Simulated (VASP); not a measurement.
Write the native input for VASP 6.6.1 that does the following.

```yaml
Task: single point
Functional: revPBE
Potentials_or_basis: VASP PAW PBE potentials, release 64 (Sr_sv, Rb_sv)
Cutoff: 500 eV
k_mesh: 3 × 3 × 3
Occupations: methfessel-paxton, width 0.1 eV
Spin: no spin polarisation
Dipole_correction: no
Further_INCAR_settings: ALGO = Normal; EDIFF = 1e-06; NBANDS = 26
```

The structure of Rb3Sr lies in POSCAR:

```
Rb3Sr
1.0
    0.0000000000      5.5469814214      5.5469814214
    5.5469814214      0.0000000000      5.5469814214
    5.5469814214      5.5469814214      0.0000000000
Sr Rb
1 3
Direct
    0.0000000000      0.0000000000      0.0000000000
    0.5000000000      0.5000000000      0.5000000000
    0.2500000000      0.2500000000      0.2500000000
    0.7500000000      0.7500000000      0.7500000000
```

One way to write it, as run:

INCAR

```
SYSTEM = Rb3Sr
PREC = Accurate
ENCUT = 500
EDIFF = 1E-6
ISMEAR = 1
SIGMA = 0.1
LREAL = .False.
LASPH = .True.
NELM = 120
ALGO = Normal
ISIF = 2
LWAVE = .False.
LCHARG = .True.
GGA = RE
LELF = .True.
LVHAR = .True.
NBANDS = 26
GGA_COMPAT = .False.
```

KPOINTS

```
regular mesh
0
Gamma
  3 3 3
  0 0 0
```

Potentials or basis: VASP PAW PBE potentials, release 64 (Sr_sv, Rb_sv).

The run is started by

```sh
$ cat potpaw_PBE.64/Sr_sv/POTCAR potpaw_PBE.64/Rb_sv/POTCAR > POTCAR
$ mpirun -np 1 vasp_std > vasp.out
```

It gave:

The pressure is 0.0 GPa. The band gap on the k mesh is zero (an odd number of electrons rules out a gap without spin polarisation).

Caveat: the PAW data sets were made with another functional, which shifts forces and pressure a little.

Wall time 69 s on 1 thread of Intel(R) Xeon(R) Processor (Emerald Rapids), with other jobs on the host, peak memory 0.46 GiB.
